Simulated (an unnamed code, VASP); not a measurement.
Two plane-wave programs on SiC

```
Si C
1.0
     3.09500    0.00000    0.00000
    -1.54750    2.68035    0.00000
     0.00000    0.00000   15.17000
Si C
6 6
Direct
  0.66667 0.33333 0.45830
  0.33333 0.66667 0.95830
  0.66667 0.33333 0.79170
  0.33333 0.66667 0.29170
  0.00000 0.00000 0.62500
  0.00000 0.00000 0.12500
  0.66667 0.33333 0.33330
  0.33333 0.66667 0.83330
  0.66667 0.33333 0.66670
  0.33333 0.66667 0.16670
  0.00000 0.00000 0.50000
  0.00000 0.00000 0.00000
```

Alike in both runs: task single point; functional PBEsol; dispersion D4; k mesh 10 × 10 × 2; occupations fermi-dirac, width 0.05 eV; no spin polarisation.

|  | VASP | unnamed code |
| --- | --- | --- |
| version | VASP 6.6.1 | unnamed code |
| potentials or method | VASP PAW PBE potentials, release 64 (Si, C) | unnamed-code PAW |
| plane-wave cutoff (eV) | 520 | 420 |
| valence electrons in the cell | 48 | 48 |

VASP gave:

- gap on the k mesh at the Fermi level (eV): 1.91
- least direct gap on the mesh (eV): 3.01
- pressure (GPa): -5.2
- traceless stress, the component that is largest in VASP (GPa): 0.52
- rms of the force components (eV/Å): 0.039

Task: What did the unnamed code give for the same quantities?

Result: gap on the k mesh at the Fermi level (eV): 1.92; least direct gap on the mesh (eV): 3.02; pressure (GPa): -5.5; traceless stress, the component that is largest in VASP (GPa): 0.51; rms of the force components (eV/Å): 0.039.

VASP's potentials were made for PBE, not for PBEsol. Atom by atom the forces differ by 0.000 eV/Å (rms over components).

How long it took:

|  | VASP | unnamed code |
| --- | --- | --- |
| wall time | not given | 6.6 s |
| run on | 1 core | 2 threads |
| processor | Intel Xeon 6975P-C (Granite Rapids) | Arm Neoverse V2 |
| launch command | `mpirun -np 1 vasp_std > vasp.out` | `dft run input.yaml --threads 2 --pin off --max-ram 5120MiB --backend cpu --events-out ev --progress --plain --runs-dir out` |

Each time is that of a single run on a host shared with other jobs, which can slow it. A run may also have computed things that aren't shown. The unnamed code was a development build.
